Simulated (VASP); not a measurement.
Here is a VASP 6.6.1 calculation.

INCAR

```
SYSTEM = Si15HC16
  PREC = Accurate
  ENCUT = 520
  EDIFF = 1E-6
  ISMEAR = 0
  SIGMA = 0.01
  LREAL = Auto
  LASPH = .True.
  NELM = 120
  ALGO = Normal
  ISIF = 2
  LWAVE = .False.
  LCHARG = .False.
  GGA = PE
  NBANDS = 84
  NELECT = 124.0
  GGA_COMPAT = .False.
```

File KPOINTS:

```
Automatic mesh
0
Gamma
  1 1 1
  0.25 0.25 0.25
```

File POSCAR:

```
Si15HC16
1.0
   -4.3797050000      4.3797050000     -4.3797050000
    4.3797050000      4.3797050000      4.3797050000
    4.3797050000     -4.3797050000     -4.3797050000
Si C H
15 16 1
Direct
   -0.0019323145     -0.0018526496      0.7475222678
   -0.0042582034      0.2498241953      0.4971000621
   -0.0042261921      0.4969698478      0.2499125735
   -0.0019434729      0.7474204824     -0.0017415154
    0.2497446988     -0.0041626516      0.4971021891
    0.2497117974      0.4969339872     -0.0040299928
    0.2508827387      0.7491855141      0.7493323344
    0.4968870657     -0.0041513614      0.2499317614
    0.4968872966      0.2498256034     -0.0040357924
    0.5042609252      0.5043351755      0.7521311502
    0.5042551750      0.7520087852      0.5044316251
    0.7473268070     -0.0018492924     -0.0017225206
    0.7491146516      0.2509821959      0.7493373989
    0.7519199574      0.5043313180      0.5044365861
    0.7491137636      0.7492038076      0.2510999502
   -0.0123606723     -0.0122628807     -0.0121551775
   -0.0008725565      0.2488750955      0.7509633150
    0.0020899071      0.5009115307      0.5010166335
   -0.0008844577      0.7508370116      0.2489830814
    0.2487964011     -0.0008034847      0.7509555257
    0.2512591337      0.2513495029      0.5342224828
    0.2512952294      0.5340596936      0.2514769138
    0.2487809803      0.7508230539     -0.0006715836
    0.5008178072      0.0021573213      0.5010253119
    0.5339978326      0.2513600640      0.2514552707
    0.5008044747      0.5009002386      0.0022775973
    0.4996279993      0.7498406432      0.7499634336
    0.7507396536     -0.0008008687      0.2489908353
    0.7507565727      0.2488845658     -0.0006598462
    0.7497483333      0.4997068853      0.7499460467
    0.7497862376      0.7498592303      0.4998630665
    0.1316693868      0.1318135725      0.1318948715
```

Potentials or basis: VASP PAW PBE potentials, release 64 (Si, C, H).

Launch:

```bash
$ cat potpaw_PBE.64/Si/POTCAR potpaw_PBE.64/C/POTCAR potpaw_PBE.64/H/POTCAR > POTCAR
$ mpirun -np 1 vasp_std > vasp.out
```

Task: Predict the largest force.

Result: 0.045 eV/Å.

Forces on the atoms (eV/Å):
```
Si  -0.003  0.001  0.002
Si   0.001 -0.003 -0.008
Si   0.006  0.007  0.001
Si  -0.004 -0.004 -0.002
Si   0.008 -0.005  0.000
Si   0.009  0.008  0.005
Si   0.001  0.004 -0.001
Si  -0.002  0.006 -0.002
Si  -0.004  0.002 -0.008
Si   0.006 -0.007 -0.002
Si   0.008  0.002  0.003
Si  -0.001 -0.004  0.006
Si  -0.001  0.002 -0.003
Si  -0.007  0.004 -0.005
Si   0.000  0.004 -0.001
C   -0.025 -0.026  0.026
C    0.002 -0.012 -0.002
C   -0.001  0.006 -0.008
C    0.002  0.005  0.011
C    0.007 -0.009 -0.001
C   -0.002 -0.001  0.001
C    0.000 -0.003  0.003
C    0.006  0.002  0.013
C    0.009  0.008  0.002
C   -0.001 -0.002  0.000
C    0.006 -0.003 -0.007
C    0.000 -0.003  0.002
C   -0.018  0.007 -0.004
C   -0.018  0.002 -0.006
C    0.000 -0.003  0.000
C   -0.002 -0.003  0.005
H    0.021  0.021 -0.022
```

Caveat: the k points lie up to 1.01 Å⁻¹ apart, too coarse for converged energies, forces and pressures; the cell carries a net charge on a neutralising background, which shifts energy and pressure.

The PBE single point behind this (32 atoms in its input) needed 76 s of wall time on one MPI rank of Intel Xeon 8481C. The host was shared, so the time is rough.
